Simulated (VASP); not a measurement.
# Bi2Te3 (R-3m) in VASP: single point with LDA

Aim: the single point of Bi2Te3 with LDA.

Everything below comes from runs of VASP 6.6.1. Logs are shortened: lines on timing, memory, paths and dates and some standing lists are left out, and cuts for length are marked.

### Step 1. The cell of the first run

It takes space group R-3m (No. 166, trigonal). Conventional cell: a = 4.386 Å, b = 4.386 Å, c = 30.497 Å, α = 90.00°, β = 90.00°, γ = 120.00°. Within 4.0 Å of Bi (site symmetry 3m) lie 6 Te at 3.07 to 3.25 Å. Te (site symmetry -3m) has 6 Bi at 3.25 Å and 12 Te at 4.39 to 4.55 Å within 4.6 Å. Te (site symmetry 3m) has 3 Bi at 3.07 Å and 3 Te at 3.64 Å within 4.0 Å.

### Step 2. Single point, LDA

INCAR reads:

```
ALGO     = Normal         # electronic algorithm
EDIFF    = 1E-6           # SCF threshold, eV
ENCUT    = 500            # plane-wave cutoff, eV
GGA      = CA             # functional
GGA_COMPAT= False        
ISIF     = 2              # what is computed and relaxed
ISMEAR   = 0              # smearing method
LASPH    = True           # aspherical terms in the spheres
LCHARG   = True           # write CHGCAR
LELF     = True           # ELF
LREAL    = False          # projectors in reciprocal space
LVHAR    = True         
LWAVE    = False          # write WAVECAR
NBANDS   = 32             # bands
NELM     = 120            # most SCF steps
PREC     = Accurate       # precision mode
SIGMA    = 0.01           # smearing width, eV
```

KPOINTS reads:

```
k-points
0
Gamma
  5 5 5
```

POSCAR reads:

```
Bi2Te3
1.0
    2.1930000000      1.2661291400     10.1656666700
   -2.1930000000      1.2661291400     10.1656666700
    0.0000000000     -2.5322582800     10.1656666700
Bi Te
2 3
Direct
    0.3999999999      0.3999999999      0.3999999999
    0.5999999998      0.5999999998      0.5999999998
    0.0000000000      0.0000000000      0.0000000000
    0.2094999999      0.2094999999      0.2094999999
    0.7904999997      0.7904999997      0.7904999997
```

Potentials or basis: VASP PAW LDA potentials, release 64 (Bi_d, Te).

Command:

```console
$ cat potpaw_LDA.64/Bi_d/POTCAR potpaw_LDA.64/Te/POTCAR > POTCAR
$ mpirun -np 1 vasp_std > vasp.out
```

OUTCAR:

```text
EDIFF = 1E-6
   ENCUT = 500
   GGA = CA
   ISIF = 2
   ISMEAR = 0
   LASPH = True
   LREAL = False
   NELM = 120
   PREC = Accurate

 ion  position               nearest neighbor table
   1  0.400  0.400  0.400-   5 3.07   5 3.07   5 3.07   3 3.25   3 3.25   3 3.25
   2  0.600  0.600  0.600-   4 3.07   4 3.07   4 3.07   3 3.25   3 3.25   3 3.25
   3  0.000  0.000  0.000-   1 3.25   1 3.25   1 3.25   2 3.25   2 3.25   2 3.25
   4  0.209  0.209  0.209-   2 3.07   2 3.07   2 3.07   5 3.64   5 3.64   5 3.64
   5  0.790  0.790  0.790-   1 3.07   1 3.07   1 3.07   4 3.64   4 3.64   4 3.64

  LATTYP: Found a trigonal (rhomboedric) cell.
 ALAT       =    10.4763118913
 COS(alpha) =     0.9123624112

  Lattice vectors:

 A1 = (   2.1930000000,   1.2661291400,  10.1656666700)
 A2 = (  -2.1930000000,   1.2661291400,  10.1656666700)
 A3 = (   0.0000000000,  -2.5322582800,  10.1656666700)

Analysis of symmetry for initial positions (statically):
=====================================================================
 Subroutine PRICEL returns:
 Original cell was already a primitive cell.

 Routine SETGRP: Setting up the symmetry group for a
 trigonal (rhombohedral) supercell.

 Subroutine GETGRP returns: Found 12 space group operations
 (whereof 12 operations were pure point group operations)
 out of a pool of 12 trial point group operations.

The static configuration has the point symmetry D_3d.

Analysis of symmetry for dynamics (positions and initial velocities):
=====================================================================
 Subroutine PRICEL returns:
 Original cell was already a primitive cell.

 Routine SETGRP: Setting up the symmetry group for a
 trigonal (rhombohedral) supercell.

 Subroutine GETGRP returns: Found 12 space group operations
 (whereof 12 operations were pure point group operations)
 out of a pool of 12 trial point group operations.

The dynamic configuration has the point symmetry D_3d.

 Subroutine INISYM returns: Found 12 space group operations
 (whereof 12 operations are pure point group operations),
 and found     1 'primitive' translations

----------------------------------------------------------------------------------------

                                     Primitive cell

  volume of cell :     169.3572

  direct lattice vectors                    reciprocal lattice vectors
     2.193000000  1.266129140 10.165666670     0.227998176  0.131634808  0.032790110
    -2.193000000  1.266129140 10.165666670    -0.227998176  0.131634808  0.032790110
     0.000000000 -2.532258280 10.165666670     0.000000000 -0.263269617  0.032790110

  length of vectors
    10.476311891 10.476311891 10.476311891     0.265303755  0.265303755  0.265303755

  position of ions in fractional coordinates (direct lattice)
     0.400000000  0.400000000  0.400000000
     0.600000000  0.600000000  0.600000000
     0.000000000  0.000000000  0.000000000
     0.209500000  0.209500000  0.209500000
     0.790500000  0.790500000  0.790500000

  ion indices of the primitive-cell ions
   primitive index   ion index
                 1           1
                 2           2
                 3           3
                 4           4
                 5           5

----------------------------------------------------------------------------------------

 KPOINTS: k-points

Automatic generation of k-mesh.
 Grid dimensions read from file:
 generate k-points for:    5    5    5

 Generating k-lattice:

  Cartesian coordinates                     Fractional coordinates (reciprocal lattice)
     0.045599635  0.026326962  0.006558022     0.200000000 -0.000000000  0.000000000
    -0.045599635  0.026326962  0.006558022    -0.000000000  0.200000000  0.000000000
     0.000000000 -0.052653923  0.006558022     0.000000000  0.000000000  0.200000000

  Length of vectors
     0.053060751  0.053060751  0.053060751

  Shift w.r.t. Gamma in fractional coordinates (k-lattice)
     0.000000000  0.000000000  0.000000000

 Subroutine IBZKPT returns following result:
 ===========================================

 Found     19 irreducible k-points:

 Following reciprocal coordinates:
            Coordinates               Weight
  0.000000  0.000000  0.000000      1.000000
  0.200000  0.000000 -0.000000      6.000000
  0.400000 -0.000000  0.000000      6.000000
  0.200000  0.200000 -0.000000      6.000000
  0.400000  0.200000 -0.000000     12.000000
 -0.400000  0.200000  0.000000     12.000000
[... 11 lines left out ...]
  0.400000  0.400000  0.400000      2.000000
 -0.400000  0.400000  0.400000      6.000000
   k-points           NKPTS =     19   k-points in BZ     NKDIM =     19   number of bands    NBANDS=     32
   number of dos      NEDOS =    301   number of ions     NIONS =      5
   total plane-waves  NPLWV = 512000
   dimension x,y,z NGX =    80 NGY =   80 NGZ =   80
   dimension x,y,z NGXF=   160 NGYF=  160 NGZF=  160
   ions per type =               2   3
   NGX,Y,Z   is equivalent  to a cutoff of  12.69, 12.69, 12.69 a.u.
   NGXF,Y,Z  is equivalent  to a cutoff of  25.39, 25.39, 25.39 a.u.
 SYSTEM =  unknown system
   PREC   = accura    normal or accurate (medium, high low for compatibility)
   ISTART =      0    job   : 0-new  1-cont  2-samecut
   ICHARG =      2    charge: 1-file 2-atom 10-const
   ISPIN  =      1    spin polarized calculation?
   LNONCOLLINEAR =      F non collinear calculations
   LSORBIT =      F    spin-orbit coupling
   LASPH  =      T    aspherical Exc in radial PAW
   ENCUT  =  500.0 eV  36.75 Ry    6.06 a.u.  19.10 19.10 19.10*2*pi/ulx,y,z
   NELM   =    120;   NELMIN=  2; NELMDL= -5     # of ELM steps
   EDIFF  = 0.1E-05   stopping-criterion for ELM
   LREAL  =      F    real-space projection
   EDIFFG = 0.1E-04   stopping-criterion for IOM
   NSW    =      0    number of steps for IOM
   IBRION =     -1    ionic relax: 0-MD 1-quasi-New 2-CG
   NFREE  =      0    steps in history (QN), initial steepest desc. (CG)
   ISIF   =      2    stress and relaxation
   ISYM   =      2    0-nonsym 1-usesym 2-fastsym
   POTIM  = 0.5000    time-step for ionic-motion
   TEBEG  =    0.0;   TEEND  =   0.0 temperature during run
   PSTRESS=    0.0 pullay stress
   NELECT =      48.0000    total number of electrons
   NUPDOWN=      -1.0000    fix difference up-down
   EMIN   =  10.00;   EMAX   =-10.00  energy-range for DOS
   EFERMI =   0.00;   METHOD = LEGACY
   ISMEAR =     0;   SIGMA  =   0.01  broadening in eV -4-tet -1-fermi 0-gaus
   EFERMI_NEDOS =   21; number of points for ismear=-14 and -15
   IALGO  =     38    algorithm
   IMIX   =      4    mixing-type and parameters
     AMIX     =   0.40;   BMIX     =  1.00
     AMIX_MAG =   1.60;   BMIX_MAG =  1.00
  volume/ion in A,a.u.               =      33.87       228.58
  Fermi-wavevector in a.u.,A,eV,Ry     =   1.075360  2.032136 15.733774  1.156400
  Thomas-Fermi vector in A             =   2.211215
   LORBIT       =      0    0 simple, 1 ext, 2 COOP (PROOUT), +10 PAW based schemes
   GGA     = CA    functional components
   LHFCALC =     F    Hartree Fock is set to
   AEXX    =    0.0000 exact exchange contribution
   IVDW    =     0    specifies the selected vdW correction
   LEPSILON=     F    determine dielectric tensor
   LRPA    =     F    only Hartree local field effects (RPA)
 non-spin polarized calculation
 Gauss-broadening in eV      SIGMA  =   0.01
  energy-cutoff  :      500.00
  volume of cell :      169.36
 maximum number of plane-waves:      4314
 NGX is ok and might be reduce to    80

 number of electron      48.0000004 magnetization

 Free energy of the ion-electron system (eV)
  ---------------------------------------------------
  ext. energy  EPLUGINS =         0.00000000
  ---------------------------------------------------
  free energy    TOTEN  =       -21.57846669 eV

  energy without entropy =      -21.57846669  energy(sigma->0) =      -21.57846669

 E-fermi :   6.1070     XC(G=0):  -9.5808

 val. band max:        6.0257228150   @ k =   0.0000   0.0000   0.0000
 cond. band min:       6.2264618266   @ k =   0.0000   0.0000   0.0000
 fundamental gap:      0.2007390116
 Fermi energy:         6.1070378543

 k-point     1 :       0.0000    0.0000    0.0000
  band No.  band energies     occupation
      1     -17.1127      2.00000
      2     -17.1127      2.00000
      3     -17.1112      2.00000
      4     -17.1112      2.00000
      5     -17.0980      2.00000
      6     -17.0967      2.00000
[... 24 lines left out ...]
     31      10.8182      0.00000
     32      11.2936      0.00000

 k-point     2 :       0.2000    0.0000   -0.0000
  band No.  band energies     occupation
      1     -17.1159      2.00000
      2     -17.1139      2.00000
      3     -17.1094      2.00000
      4     -17.1079      2.00000
      5     -17.0986      2.00000
      6     -17.0968      2.00000
[... 24 lines left out ...]
     31       9.9187      0.00000
     32      11.1031      0.00000

 k-point     3 :       0.4000   -0.0000    0.0000
  band No.  band energies     occupation
      1     -17.1219      2.00000
      2     -17.1192      2.00000
      3     -17.1066      2.00000
      4     -17.1043      2.00000
      5     -17.1015      2.00000
      6     -17.0994      2.00000
[... 24 lines left out ...]
     31       9.8901      0.00000
     32      10.8396      0.00000

 k-point     4 :       0.2000    0.2000   -0.0000
  band No.  band energies     occupation
      1     -17.1159      2.00000
      2     -17.1139      2.00000
      3     -17.1094      2.00000
      4     -17.1079      2.00000
      5     -17.0986      2.00000
      6     -17.0968      2.00000
[... 479 lines left out ...]
     31      10.7823      0.00000
     32      10.8382      0.00000

 k-point    18 :       0.4000    0.4000    0.4000
  band No.  band energies     occupation
      1     -17.1127      2.00000
      2     -17.1127      2.00000
      3     -17.1112      2.00000
      4     -17.1112      2.00000
      5     -17.0980      2.00000
      6     -17.0968      2.00000
[... 24 lines left out ...]
     31      10.6713      0.00000
     32      11.5772      0.00000

 k-point    19 :      -0.4000    0.4000    0.4000
  band No.  band energies     occupation
      1     -17.1159      2.00000
      2     -17.1140      2.00000
      3     -17.1094      2.00000
      4     -17.1079      2.00000
      5     -17.0986      2.00000
      6     -17.0968      2.00000
[... 24 lines left out ...]
     31      10.3018      0.00000
     32      11.0234      0.00000

------------------------ aborting loop because EDIFF is reached ----------------------------------------

  FORCE on cell =-STRESS in cart. coord.  units (eV):
  Direction    XX          YY          ZZ          XY          YZ          ZX
  --------------------------------------------------------------------------------------
  -------------------------------------------------------------------------------------
  Total       -1.6211294     -1.6211294     -2.0711004      0.0000000      0.0000000      0.0000000
  in kB      -15.3364384    -15.3364384    -19.5933179      0.0000000      0.0000000      0.0000000
  external PRESSURE =     -16.7553982 kB  Pullay stress =       0.0000000 kB

 VOLUME and BASIS-vectors are now :
 -----------------------------------------------------------------------------
  energy-cutoff  :      500.00
  volume of cell :      169.36
      direct lattice vectors                 reciprocal lattice vectors
     2.193000000  1.266129140 10.165666670     0.227998176  0.131634808  0.032790110
    -2.193000000  1.266129140 10.165666670    -0.227998176  0.131634808  0.032790110
     0.000000000 -2.532258280 10.165666670     0.000000000 -0.263269617  0.032790110

 POSITION                                       TOTAL-FORCE (eV/Angst)
 -----------------------------------------------------------------------------------
      0.00000      0.00000     12.19880         0.000000     -0.000000      0.034157
      0.00000      0.00000     18.29820         0.000000      0.000000     -0.034157
      0.00000      0.00000      0.00000         0.000000      0.000000     -0.000000
      0.00000      0.00000      6.38912         0.000000      0.000000      0.151182
      0.00000      0.00000     24.10788         0.000000      0.000000     -0.151182
 -----------------------------------------------------------------------------------
    total drift:                                0.000000     -0.000000      0.000014

  FREE ENERGIE OF THE ION-ELECTRON SYSTEM (eV)
  ---------------------------------------------------
  free  energy   TOTEN  =       -21.5784666880 eV

  energy  without entropy=      -21.5784666880  energy(sigma->0) =      -21.57846669
```

Wall time 9.3 min (1 thread of Intel Xeon 8481C, shared host); peak memory 0.67 GiB.

What came out:

- Free energy: -21.5785 eV
- Pressure: -1.7 GPa
- Largest force: 0.151 eV/Å
- Band gap on the k mesh: 0.20 eV

Forces in eV/Å, atoms in the order of the input:
```
Bi   0.000  0.000  0.034
Bi   0.000  0.000 -0.034
Te   0.000  0.000  0.000
Te   0.000  0.000  0.151
Te   0.000  0.000 -0.151
```

Stress tensor (GPa, compression positive):
```
-1.53  0.00  0.00
 0.00 -1.53  0.00
 0.00  0.00 -1.96
```

Levels at points of the mesh, in eV from the valence-band top:
```csv
k point,band 20,band 21,band 22,band 23,band 24,band 25,band 26,band 27,band 28,band 29
"(0.00, 0.00, 0.00)",-1.71,-1.71,-0.85,-0.85,0.00,0.20,0.61,0.61,1.91,2.06
```

Caveat: spin-orbit coupling is left out, which moves the levels of the heavy elements. A k mesh can miss the band edges.
